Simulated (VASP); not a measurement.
# Ca3Cl2 (Amm2) in VASP: relaxation of cell and atoms with PBE

Aim: the relaxation of cell and atoms of Ca3Cl2 with PBE.

Everything below comes from runs of VASP 6.6.1. Logs are shortened: lines on timing, memory, paths and dates and some standing lists are left out, and cuts for length are marked.

**1. The cell of the first run**

Symmetry: Amm2, No. 38, orthorhombic system. Conventional cell: a = 6.129 Å, b = 8.093 Å, c = 5.876 Å, α = 90.00°, β = 90.00°, γ = 90.00°. Within 3.0 Å of Ca (site symmetry mm2) lie 2 Cl at 2.30 Å. Within 3.9 Å of Ca (site symmetry m) lie 5 Ca at 2.96 to 3.88 Å and 4 Cl at 3.21 to 3.68 Å. Within 3.0 Å of Cl (site symmetry m) lie 1 Ca at 2.30 Å and 2 Cl at 2.99 Å.

The cell was generated, and may not be a known phase.

**2. Relaxation of cell and atoms, PBE**

The input, INCAR:

```
  PREC = Accurate
  ENCUT = 600
  EDIFF = 1E-6
  ISMEAR = 0
  SIGMA = 0.1
  LREAL = F
  LASPH = T
  NELM = 80
  ALGO = Normal
  ISIF = 3
  LWAVE = F
  LCHARG = F
  GGA = PE
  IBRION = 2
  NSW = 90
  EDIFFG = -0.04
```

The input, KPOINTS:

```
Automatic mesh
0
Gamma
  4 4 4
```

The input, POSCAR:

```
Ca3Cl2
1.0
    6.1291885630      0.0000000000      0.0000000000
    0.0000000000      4.0466241737      2.9382009356
    0.0000000000     -4.0466241737      2.9382009356
Ca Cl
3 2
Direct
    0.0000000000      0.3018416561      0.3018416561
    0.5000000000      0.7293577402      0.1880732205
    0.5000000000      0.1880732205      0.7293577402
    0.0000000000      0.5826739629      0.0131772437
    0.0000000000      0.0131772437      0.5826739629
```

Potentials or basis: VASP PAW PBE potentials, release 64 (Ca_sv, Cl).

Started as:

```console
$ cat potpaw_PBE.64/Ca_sv/POTCAR potpaw_PBE.64/Cl/POTCAR > POTCAR
$ mpirun -np 1 vasp_std > vasp.out
```

OUTCAR:

```text
PREC = Accurate
   ENCUT = 600
   EDIFF = 1E-6
   ISMEAR = 0
   LREAL = F
   LASPH = T
   NELM = 80
   ISIF = 3
   GGA = PE
   IBRION = 2
   NSW = 90
   EDIFFG = -0.04

 ion  position               nearest neighbor table
   1  0.000  0.302  0.302-   4 2.30   5 2.30
   2  0.500  0.729  0.188-   3 2.96   3 2.96
   3  0.500  0.188  0.729-   2 2.96   2 2.96
   4  0.000  0.583  0.013-   1 2.30
   5  0.000  0.013  0.583-   1 2.30

  LATTYP: Found a base centered orthorhombic cell.
 ALAT       =     5.8764018712
 B/A-ratio  =     1.3772455535
 C/A-ratio  =     1.0430172574

  Lattice vectors:

 A1 = (   0.0000000000,   4.0466241737,   2.9382009356)
 A2 = (   0.0000000000,  -4.0466241737,   2.9382009356)
 A3 = (   6.1291885630,   0.0000000000,   0.0000000000)

Analysis of symmetry for initial positions (statically):
=====================================================================
 Subroutine PRICEL returns:
 Original cell was already a primitive cell.

 Routine SETGRP: Setting up the symmetry group for a
 base centered orthorhombic supercell.

 Subroutine GETGRP returns: Found  4 space group operations
 (whereof  4 operations were pure point group operations)
 out of a pool of  8 trial point group operations.

The static configuration has the point symmetry C_2v.

Analysis of symmetry for dynamics (positions and initial velocities):
=====================================================================
 Subroutine PRICEL returns:
 Original cell was already a primitive cell.

 Routine SETGRP: Setting up the symmetry group for a
 base centered orthorhombic supercell.

 Subroutine GETGRP returns: Found  4 space group operations
 (whereof  4 operations were pure point group operations)
 out of a pool of  8 trial point group operations.

The dynamic configuration has the point symmetry C_2v.

 Subroutine INISYM returns: Found  4 space group operations
 (whereof  4 operations are pure point group operations),
 and found     1 'primitive' translations

----------------------------------------------------------------------------------------

                                     Primitive cell

  volume of cell :     145.7496

  direct lattice vectors                    reciprocal lattice vectors
     6.129188563  0.000000000  0.000000000     0.163153734  0.000000000  0.000000000
     0.000000000  4.046624174  2.938200936     0.000000000  0.123559782  0.170172160
     0.000000000 -4.046624174  2.938200936     0.000000000 -0.123559782  0.170172160

  length of vectors
     6.129188563  5.000819127  5.000819127     0.163153734  0.210298796  0.210298796

  position of ions in fractional coordinates (direct lattice)
     0.000000000  0.301841656  0.301841656
     0.500000000  0.729357740  0.188073221
     0.500000000  0.188073221  0.729357740
     0.000000000  0.582673963  0.013177244
     0.000000000  0.013177244  0.582673963

  ion indices of the primitive-cell ions
   primitive index   ion index
                 1           1
                 2           2
                 3           3
                 4           4
                 5           5

----------------------------------------------------------------------------------------

 KPOINTS: Automatic mesh

Automatic generation of k-mesh.
 Grid dimensions read from file:
 generate k-points for:    4    4    4

 Generating k-lattice:

  Cartesian coordinates                     Fractional coordinates (reciprocal lattice)
     0.040788433  0.000000000  0.000000000     0.250000000  0.000000000  0.000000000
     0.000000000  0.030889945  0.042543040     0.000000000  0.250000000  0.000000000
     0.000000000 -0.030889945  0.042543040     0.000000000  0.000000000  0.250000000

  Length of vectors
     0.040788433  0.052574699  0.052574699

  Shift w.r.t. Gamma in fractional coordinates (k-lattice)
     0.000000000  0.000000000  0.000000000

 Subroutine IBZKPT returns following result:
 ===========================================

 Found     21 irreducible k-points:

 Following reciprocal coordinates:
            Coordinates               Weight
  0.000000  0.000000  0.000000      1.000000
  0.250000  0.000000  0.000000      2.000000
  0.500000  0.000000  0.000000      1.000000
  0.000000  0.250000  0.000000      4.000000
  0.250000  0.250000  0.000000      8.000000
  0.500000  0.250000  0.000000      4.000000
[... 13 lines left out ...]
  0.250000  0.500000  0.500000      2.000000
  0.500000  0.500000  0.500000      1.000000
   k-points           NKPTS =     21   k-points in BZ     NKDIM =     21   number of bands    NBANDS=     26
   number of dos      NEDOS =    301   number of ions     NIONS =      5
   total plane-waves  NPLWV =  80000
   dimension x,y,z NGX =    50 NGY =   40 NGZ =   40
   dimension x,y,z NGXF=   100 NGYF=   80 NGZF=   80
   ions per type =               3   2
   NGX,Y,Z   is equivalent  to a cutoff of  13.56, 13.30, 13.30 a.u.
   NGXF,Y,Z  is equivalent  to a cutoff of  27.12, 26.59, 26.59 a.u.
 SYSTEM =  unknown system
   PREC   = accura    normal or accurate (medium, high low for compatibility)
   ISTART =      0    job   : 0-new  1-cont  2-samecut
   ICHARG =      2    charge: 1-file 2-atom 10-const
   ISPIN  =      1    spin polarized calculation?
   LNONCOLLINEAR =      F non collinear calculations
   LSORBIT =      F    spin-orbit coupling
   LASPH  =      T    aspherical Exc in radial PAW
   ENCUT  =  600.0 eV  44.10 Ry    6.64 a.u.  12.24  9.99  9.99*2*pi/ulx,y,z
   NELM   =     80;   NELMIN=  2; NELMDL= -5     # of ELM steps
   EDIFF  = 0.1E-05   stopping-criterion for ELM
   LREAL  =      F    real-space projection
   EDIFFG = -.4E-01   stopping-criterion for IOM
   NSW    =     90    number of steps for IOM
   IBRION =      2    ionic relax: 0-MD 1-quasi-New 2-CG
   NFREE  =      1    steps in history (QN), initial steepest desc. (CG)
   ISIF   =      3    stress and relaxation
   ISYM   =      2    0-nonsym 1-usesym 2-fastsym
   POTIM  = 0.5000    time-step for ionic-motion
   TEBEG  =    0.0;   TEEND  =   0.0 temperature during run
   PSTRESS=    0.0 pullay stress
   NELECT =      44.0000    total number of electrons
   NUPDOWN=      -1.0000    fix difference up-down
   EMIN   =  10.00;   EMAX   =-10.00  energy-range for DOS
   EFERMI =   0.00;   METHOD = LEGACY
   ISMEAR =     0;   SIGMA  =   0.10  broadening in eV -4-tet -1-fermi 0-gaus
   EFERMI_NEDOS =   21; number of points for ismear=-14 and -15
   IALGO  =     38    algorithm
   IMIX   =      4    mixing-type and parameters
     AMIX     =   0.40;   BMIX     =  1.00
     AMIX_MAG =   1.60;   BMIX_MAG =  1.00
  volume/ion in A,a.u.               =      29.15       196.71
  Fermi-wavevector in a.u.,A,eV,Ry     =   1.098222  2.075338 16.409857  1.206090
  Thomas-Fermi vector in A             =   2.234595
   LORBIT       =      0    0 simple, 1 ext, 2 COOP (PROOUT), +10 PAW based schemes
   GGA     = PE    functional components
   LHFCALC =     F    Hartree Fock is set to
   AEXX    =    0.0000 exact exchange contribution
   IVDW    =     0    specifies the selected vdW correction
   LEPSILON=     F    determine dielectric tensor
   LRPA    =     F    only Hartree local field effects (RPA)
 conjugate gradient relaxation of ions
 non-spin polarized calculation
 Gauss-broadening in eV      SIGMA  =   0.10
  energy-cutoff  :      600.00
  volume of cell :      145.75
 maximum number of plane-waves:      4896
 NGX is ok and might be reduce to    50

--------------------------------------- Ionic step        1  -------------------------------------------

 number of electron      44.0000000 magnetization

 Free energy of the ion-electron system (eV)
  ---------------------------------------------------
  ext. energy  EPLUGINS =         0.00000000
  ---------------------------------------------------
  free energy    TOTEN  =       -12.49596703 eV

  energy without entropy =      -12.48186112  energy(sigma->0) =      -12.48891407

------------------------ aborting loop because EDIFF is reached ----------------------------------------

  FORCE on cell =-STRESS in cart. coord.  units (eV):
  Direction    XX          YY          ZZ          XY          YZ          ZX
  --------------------------------------------------------------------------------------
  -------------------------------------------------------------------------------------
  Total       -2.1967189     13.0038440     11.8774585      0.0000000      0.0000000      0.0000000
  in kB      -24.1478082    142.9469821    130.5649970      0.0000000      0.0000000      0.0000000
  external PRESSURE =      83.1213903 kB  Pullay stress =       0.0000000 kB
[... 98 lines left out ...]
  FREE ENERGIE OF THE ION-ELECTRON SYSTEM (eV)
  ---------------------------------------------------
  free  energy   TOTEN  =       -14.0215602620 eV

  energy  without entropy=      -13.9925644682  energy(sigma->0) =      -14.00706237

[... ionic steps 4 to 73 ...]

--------------------------------------- Ionic step       74  -------------------------------------------

 number of electron      44.0000000 magnetization

------------------------ aborting loop because EDIFF is reached ----------------------------------------

  FORCE on cell =-STRESS in cart. coord.  units (eV):
  Direction    XX          YY          ZZ          XY          YZ          ZX
  --------------------------------------------------------------------------------------
  -------------------------------------------------------------------------------------
  Total        0.1160117      0.0691158      0.1774106      0.0000000      0.0000000      0.0000000
  in kB        1.0505882      0.6259041      1.6066085      0.0000000      0.0000000      0.0000000
  external PRESSURE =       1.0943669 kB  Pullay stress =       0.0000000 kB
[... 63 lines left out ...]
  energy  without entropy=      -15.3007365124  energy(sigma->0) =      -15.30615568

--------------------------------------- Ionic step       76  -------------------------------------------

 number of electron      43.9999999 magnetization

 Free energy of the ion-electron system (eV)
  ---------------------------------------------------
  ext. energy  EPLUGINS =         0.00000000
  ---------------------------------------------------
  free energy    TOTEN  =       -15.31392107 eV

  energy without entropy =      -15.30316403  energy(sigma->0) =      -15.30854255

 E-fermi :   2.9408     XC(G=0):  -7.7065

 val. band max:        2.9063453586   @ k =   0.0000  -0.2500   0.2500
 cond. band min:       2.9645479963   @ k =   0.2500   0.0000   0.0000
 fundamental gap:      0.0582026377
 Fermi energy:         2.9408106837

 k-point     1 :       0.0000    0.0000    0.0000
  band No.  band energies     occupation
      1     -39.9680      2.00000
      2     -39.5624      2.00000
      3     -39.5548      2.00000
      4     -21.0316      2.00000
      5     -21.0311      2.00000
      6     -20.9150      2.00000
[... 630 lines left out ...]
  FREE ENERGIE OF THE ION-ELECTRON SYSTEM (eV)
  ---------------------------------------------------
  free  energy   TOTEN  =       -15.3139210721 eV

  energy  without entropy=      -15.3031640322  energy(sigma->0) =      -15.30854255

 reached required accuracy - stopping structural energy minimisation
```

Run time: 38 min. Hardware: 1 thread of Intel Xeon 6975P-C (Granite Rapids), shared host; peak memory 0.32 GiB.

What came out:

```yaml
Free_energy: -15.3139 eV
Relaxed_volume: 35.48 Å³/atom
Relaxed_cell: a = 5.694 Å, b = 5.582 Å, c = 5.582 Å, α = 90.13°, β = 90.00°, γ = 90.00°
Space_group_after_relaxing_to_0.1_Å: Amm2 (No. 38)
Energy_gained_by_relaxing: 563.6 meV/atom
Ionic_steps: 76
Pressure_after_relaxing: 0.1 GPa
Largest_force_after_relaxing: 0.030 eV/Å
Band_gap_on_the_k_mesh: zero (bands 22 and 23 overlap by 0.48 eV)
```

Forces on the atoms (eV/Å):
```
Ca   0.000  0.000 -0.014
Ca   0.000  0.029  0.006
Ca   0.000 -0.029  0.006
Cl   0.000  0.018  0.001
Cl   0.000 -0.018  0.001
```

The path:
```tsv
step	energy change (eV)	largest force (eV/Å)	pressure (GPa)	volume (Å³)
1	0.0000	3.3588	8.31	145.75
3	-1.5256	0.2813	-1.04	176.75
5	-2.0578	0.1772	0.63	167.07
7	-2.1438	0.3288	0.02	174.90
9	-2.1666	0.2446	0.14	175.45
11	-2.2201	0.0879	0.01	184.03
13	-2.2295	0.0881	-0.23	187.53
15	-2.2458	0.0791	0.08	187.30
17	-2.2514	0.0858	-0.05	188.50
19	-2.2556	0.0955	-0.31	190.70
21	-2.2726	0.1052	-0.41	191.29
23	-2.2949	0.1136	-0.43	190.39
25	-2.3121	0.1786	0.20	184.79
27	-2.3287	0.0861	0.13	185.54
29	-2.3322	0.0521	0.07	186.15
31	-2.3431	0.0792	-0.53	188.53
33	-2.3571	0.1454	-0.42	183.63
35	-2.3678	0.1672	0.11	178.40
37	-2.3779	0.1664	-0.02	175.99
39	-2.3949	0.1997	-0.03	173.61
41	-2.4107	0.1724	0.65	162.85
43	-2.4291	0.1620	0.30	165.53
45	-2.4354	0.1728	0.26	166.03
47	-2.4378	0.3501	0.83	163.00
49	-2.4609	0.1840	0.40	165.36
51	-2.4927	0.2227	-0.25	173.28
53	-2.5035	0.1911	-0.11	171.78
55	-2.5607	0.2753	0.24	172.46
57	-2.6043	0.5240	0.65	173.93
59	-2.6712	0.4787	-0.05	179.89
61	-2.7318	0.2558	-1.02	188.01
63	-2.7822	0.1595	-0.73	183.89
65	-2.8019	0.1316	0.09	176.83
67	-2.8076	0.0683	0.04	177.16
69	-2.8085	0.0865	0.03	177.34
71	-2.8121	0.0480	-0.11	178.52
73	-2.8134	0.0519	-0.08	178.31
75	-2.8156	0.0531	0.10	177.04
76	-2.8180	0.0299	0.06	177.39
```

Final structure:
```
CELL_PARAMETERS angstrom
5.69370 0.00000 0.00000
0.00000 3.95149 3.94227
0.00000 -3.95149 3.94227
ATOMIC_POSITIONS crystal
Ca 0.00000 0.16121 0.16121
Ca 0.50000 0.66098 0.16423
Ca 0.50000 0.16423 0.66098
Cl 0.00000 0.66118 0.16753
Cl 0.00000 0.16753 0.66118
```

Levels at points of the mesh, in eV from the Fermi level:
| k point | band 20 | band 21 | band 22 | band 23 | band 24 | band 25 |
| --- | --- | --- | --- | --- | --- | --- |
| (0.00, 0.00, 0.00) | -5.33 | -2.78 | -0.13 | 0.12 | 0.12 | 0.45 |
| (0.50, 0.00, 0.00) | -5.37 | -1.86 | 0.18 | 0.26 | 0.39 | 0.40 |
| (0.00, 0.50, 0.00) | -5.61 | -1.75 | -0.75 | 0.34 | 0.86 | 1.22 |
| (0.50, 0.50, 0.00) | -5.64 | -1.16 | -0.66 | 0.31 | 0.43 | 1.39 |
| (0.00, 0.50, 0.50) | -4.99 | -0.84 | -0.31 | -0.30 | 0.10 | 0.77 |
| (0.50, 0.50, 0.50) | -5.03 | -0.70 | -0.06 | -0.05 | 0.21 | 0.39 |

Caveat: the volume moved by over 15 % at a fixed basis, so the end points are rough.

The gap in the log of VASP goes by the Fermi energy; the results here count the filled bands.